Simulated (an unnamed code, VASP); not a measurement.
# BaTiO3: VASP beside the unnamed code

INCAR

```
SYSTEM = BaTiO3
PREC = Accurate ; ENCUT = 520
EDIFF = 1E-6 ; ISMEAR = 0
SIGMA = 0.05 ; LREAL = Auto
LASPH = .TRUE. ; NELM = 80
ALGO = Normal ; ISIF = 2
LWAVE = .FALSE. ; LCHARG = .FALSE.
GGA = PE ; NBANDS = 73
```

File KPOINTS:

```
Automatic mesh
0
G
  6 6 2
  0 0 0
```

The input POSCAR:

```
BaTiO3
1.0
    2.8630706609     -1.6529946168     -2.3563003513
    0.0000000000      3.3059892335     -2.3563003513
   10.0207473130      4.1324865419      5.8907508784
Ba Ti O
3 3 9
Direct
    0.6189697306      0.9950454834      0.7521515055
    0.9523030640      0.9950454834      0.0854848389
    0.7856363973      0.9950454834      0.4188181722
    0.0190312312      0.4808124839      0.9235625054
    0.3523645646      0.4808124839      0.2568958387
    0.1856978979      0.4808124839      0.5902291720
    0.0549571762      0.0222297307      0.9132979497
    0.3882905095      0.0222297307      0.2466312830
    0.2216238428      0.0222297307      0.5799646163
   -0.4344192441      0.5116061510      0.9132979497
   -0.1010859108      0.5116061510      0.2466312830
   -0.2677525775      0.5116061510      0.5799646163
    0.4733944394      0.5116061510      0.0764234231
    0.3067277728      0.5116061510      0.4097567564
    0.1400611061      0.5116061510      0.7430900898
```

Input for the unnamed code:

```yaml
crystal:
  lattice:
    - [2.8630706609, -1.6529946168, -2.3563003513]
    - [0.0, 3.3059892335, -2.3563003513]
    - [10.020747313, 4.1324865419, 5.8907508784]
  atoms:
    - { symbol: Ba, position: [0.6189697306, 0.9950454834, 0.7521515055] }
    - { symbol: Ba, position: [0.952303064, 0.9950454834, 0.0854848389] }
    - { symbol: Ba, position: [0.7856363973, 0.9950454834, 0.4188181722] }
    - { symbol: Ti, position: [0.0190312312, 0.4808124839, 0.9235625054] }
    - { symbol: Ti, position: [0.3523645646, 0.4808124839, 0.2568958387] }
    - { symbol: Ti, position: [0.1856978979, 0.4808124839, 0.590229172] }
    - { symbol: O, position: [0.0549571762, 0.0222297307, 0.9132979497] }
    - { symbol: O, position: [0.3882905095, 0.0222297307, 0.246631283] }
    - { symbol: O, position: [0.2216238428, 0.0222297307, 0.5799646163] }
    - { symbol: O, position: [-0.4344192441, 0.511606151, 0.9132979497] }
    - { symbol: O, position: [-0.1010859108, 0.511606151, 0.246631283] }
    - { symbol: O, position: [-0.2677525775, 0.511606151, 0.5799646163] }
    - { symbol: O, position: [0.4733944394, 0.511606151, 0.0764234231] }
    - { symbol: O, position: [0.3067277728, 0.511606151, 0.4097567564] }
    - { symbol: O, position: [0.1400611061, 0.511606151, 0.7430900898] }
basis:
  ecutwfc: 420
kpoints:
  mp_grid: { grid: [6, 6, 2] }
hamiltonian:
  xc: pbe
scf:
  occupations: { method: gaussian, width: 0.05 }
output:
  forces: true
  stress: true
  eigenvalues: true
```

Alike in both runs: task single point; functional PBE; k mesh 6 × 6 × 2; occupations gaussian, width 0.05 eV; no spin polarisation.

|  | VASP | unnamed code |
| --- | --- | --- |
| version | VASP 6.6.1 | unnamed code |
| potentials or method | VASP PAW PBE potentials, release 64 (Ba_sv, Ti_sv, O) | scalar-relativistic, plane waves, PAW |
| plane-wave cutoff (eV) | 520 | 420 |
| valence electrons in the cell | 120 | 120 |

|  | VASP | unnamed code | unnamed code less VASP |
| --- | --- | --- | --- |
| gap on the k mesh at the Fermi level (eV) | 0.07 | 0.06 | -0.009 |
| least direct gap on the mesh (eV) | 0.10 | 0.09 | -0.008 |
| pressure (GPa) | 7.0 | 4.9 | -2.15 |
| traceless stress, the component that is largest in VASP (GPa) | 11.61 | 10.79 | -0.825 |
| rms of the force components (eV/Å) | 2.033 | 1.837 | -0.1962 |

Atom by atom the forces differ by 0.238 eV/Å (rms over components). The functional is the same, so the differences come from potentials, cutoffs and numerics.

Spin-orbit coupling is off throughout.

Time and hardware:

|  | VASP | unnamed code |
| --- | --- | --- |
| wall time | not given | 32 s |
| run on | 1 core | 2 threads |
| processor | Intel Xeon 6975P-C (Granite Rapids) | Arm Neoverse V1 |
| launch command | `mpirun -np 1 vasp_std > vasp.out` | `dft run input.yaml --threads 2 --pin off --max-ram 5120MiB --backend cpu --events-out ev --progress --plain --runs-dir out` |

Each time is that of a single run on a shared host, so it is rough. A time includes anything else that the run computed. The unnamed code was a development build. These times show the scale of the cost.
